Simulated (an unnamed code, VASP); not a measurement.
**AsPt in VASP and in the unnamed code**

```
As Pt
1.0
     0.00000    2.78084    2.78084
     2.78084    0.00000    2.78084
     2.78084    2.78084    0.00000
As Pt
1 1
Direct
  0.00000 0.00000 0.00000
  0.25000 0.25000 0.25000
```

Change from the starting cell: species swapped into the GdO type (F-43m, No. 216).

Alike in both runs: task single point; functional PBE; k mesh 6 × 6 × 6; occupations gaussian, width 0.1 eV; no spin polarisation.

|  | VASP | unnamed code |
| --- | --- | --- |
| version | VASP 6.6.1 | unnamed code |
| potentials or method | VASP PAW PBE potentials, release 64 (As, Pt) | scalar-relativistic, plane waves, PAW |
| plane-wave cutoff (eV) | 520 | 420 |
| valence electrons in the cell | 15 | 33 |

```csv
,VASP,unnamed code,unnamed code less VASP
gap on the k mesh at the Fermi level (eV),none,none,-
pressure (GPa),3.7,3.7,-0.03
```

A gap of «none» marks a metal or a gap that the smearing closes. With one functional, cell and mesh, what is left measures potentials, basis and numerics. VASP's potentials hold 15 valence electrons a cell and the unnamed code's 33, so a difference there can come from the potentials and not from the codes.

Spin-orbit coupling is off throughout.

Cost of the runs:

|  | VASP | unnamed code |
| --- | --- | --- |
| wall time | not given | 2.7 s |
| run on | 1 core | 1 thread |
| processor | Intel Xeon 8259CL | Arm Neoverse N1 |
| launch command | `mpirun -np 1 vasp_std > vasp.out` | `dft run input.yaml --threads 1 --pin off --max-ram 2560MiB --backend cpu --events-out ev --progress --plain --runs-dir out` |

Each run was timed once on a shared host, so it is rough. A time includes anything else that the run computed. The unnamed code was a development build. These times show the scale of the cost.
